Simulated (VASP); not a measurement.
Write the native input for VASP 6.6.1 that does the following.

| Item | Value |
| --- | --- |
| Task | single point |
| Functional | PBE |
| Potentials or basis | VASP PAW PBE potentials, release 64 (Be) |
| Cutoff | 520 eV |
| k mesh | 13 × 13 × 13 |
| Occupations | fermi-dirac, width 0.08 eV |
| Spin | no spin polarisation |
| Dipole correction | no |
| Further INCAR settings | ALGO = Normal; EDIFF = 1e-06; NBANDS = 9 |

The structure of Be lies in POSCAR:

```
Be
1.0
    0.0000000000      2.4484606479      2.4484606479
    2.4484606479      0.0000000000      2.4484606479
    2.4484606479      2.4484606479      0.0000000000
Be
2
Direct
    0.0000000000      0.0000000000      0.0000000000
    0.2500000000      0.2500000000      0.2500000000
```

These files were run (other wordings do the same):

INCAR

```
ALGO     = Normal         # electronic algorithm
EDIFF    = 1E-6           # SCF threshold, eV
ENCUT    = 520            # plane-wave cutoff, eV
GGA      = PE             # functional
ISIF     = 2              # what is computed and relaxed
ISMEAR   = -1             # smearing method
LASPH    = T              # aspherical terms in the spheres
LCHARG   = F              # write CHGCAR
LREAL    = F              # projectors in reciprocal space
LWAVE    = F              # write WAVECAR
NBANDS   = 9              # bands
NELM     = 80             # most SCF steps
PREC     = Accurate       # precision mode
SIGMA    = 0.08           # smearing width, eV
```

KPOINTS

```
k-points
0
Gamma
  13 13 13
```

Potentials or basis: VASP PAW PBE potentials, release 64 (Be).

The run is started by

```bash
$ cat potpaw_PBE.64/Be/POTCAR > POTCAR
$ mpirun -np 1 vasp_std > vasp.out
```

Results of the run:

The pressure is 0.0 GPa. The band gap on the k mesh is zero (band 2 reaches 6.55 eV, above the bottom of band 3 at 0.45 eV).

Wall time 38 s on 1 thread of AMD EPYC 7R13, with other jobs on the host, peak memory 0.13 GiB.
